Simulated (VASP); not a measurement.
## Ir: single point with LDA

Ir:

```xyz
2
Lattice="0.0000 2.4080 2.4080 2.4080 0.0000 2.4080 2.4080 2.4080 0.0000" Properties=species:S:1:pos:R:3 pbc="T T T"
Ir   -0.6020   -0.6020   -0.6020
Ir    0.6020    0.6020    0.6020
```

This isn't the form of Ir at room conditions, which is fcc.

```
Program             : VASP 6.6.1
Task                : single point
Functional          : LDA
Potentials or basis : VASP PAW LDA potentials, release 64 (Ir)
Cutoff              : 500 eV
k mesh              : 13 × 13 × 13
Occupations         : fermi-dirac, width 0.1 eV
Spin                : no spin polarisation
```

```
Pressure               : 191.8 GPa
Band gap on the k mesh : zero (bands 9 and 10 overlap by 2.99 eV)
```

Levels at points of the mesh, in eV from the Fermi level:
```csv
k point,band 6,band 7,band 8,band 9,band 10,band 11,band 12,band 13
"(0.00, 0.00, 0.00)",-7.28,-2.82,-2.82,-2.82,2.20,2.20,11.69,13.17
```

Run time: 55 s on 1 thread of Intel Xeon 8481C, with other jobs on the host, peak memory 0.16 GiB.

Caveat: the cell stands under pressure; spin-orbit coupling is left out, which moves the levels of the heavy elements.
